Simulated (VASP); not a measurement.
Write the native input for VASP 6.6.1 that does the following.

```
Task                   : electric field gradients
Functional             : PBE
Potentials or basis    : VASP PAW PBE potentials, release 64 (Cd, F)
Cutoff                 : 520 eV
k mesh                 : 8 × 8 × 8
Occupations            : fermi-dirac, width 0.02 eV
Spin                   : no spin polarisation
Dipole correction      : no
Further INCAR settings : ALGO = Normal; EDIFF = 1e-08; NBANDS = 20
```

The structure of CdF2 lies in POSCAR:

```
CdF2
1.0
    0.0000000000      2.6940000000      2.6940000000
    2.6940000000      0.0000000000      2.6940000000
    2.6940000000      2.6940000000      0.0000000000
Cd F
1 2
Direct
    0.0000000000      0.0000000000      0.0000000000
    0.2500000000      0.2500000000      0.2500000000
    0.7500000000      0.7500000000      0.7500000000
```

One way to write it, as run:

INCAR

```
PREC     = Accurate       # precision mode
ENCUT    = 520            # plane-wave cutoff, eV
EDIFF    = 1E-8           # SCF threshold, eV
ISMEAR   = -1             # smearing method
SIGMA    = 0.02           # smearing width, eV
LREAL    = F              # projectors in reciprocal space
LASPH    = T              # aspherical terms in the spheres
NELM     = 60             # most SCF steps
ALGO     = Normal         # electronic algorithm
ISIF     = 2              # what is computed and relaxed
LWAVE    = F              # write WAVECAR
LCHARG   = F              # write CHGCAR
GGA      = PE             # functional
LEFG     = T            
NBANDS   = 20             # bands
```

KPOINTS

```
regular mesh
0
Gamma
  8 8 8
```

Potentials or basis: VASP PAW PBE potentials, release 64 (Cd, F).

Run with:

```sh
$ cat potpaw_PBE.64/Cd/POTCAR potpaw_PBE.64/F/POTCAR > POTCAR
$ mpirun -np 1 vasp_std > vasp.out
```

It gave:

```yaml
Pressure: 6.2 GPa
Band_gap_on_the_k_mesh: 3.07 eV (least direct gap 3.57 eV)
Largest_electric_field_gradient_by_atom: under 0.05 V/Å² on every atom
```

Caveat: the cell stands under pressure.

It took 13 s on 1 thread of Intel(R) Xeon(R) 6975P-C (Granite Rapids), with other jobs on the host, peak memory 0.16 GiB.
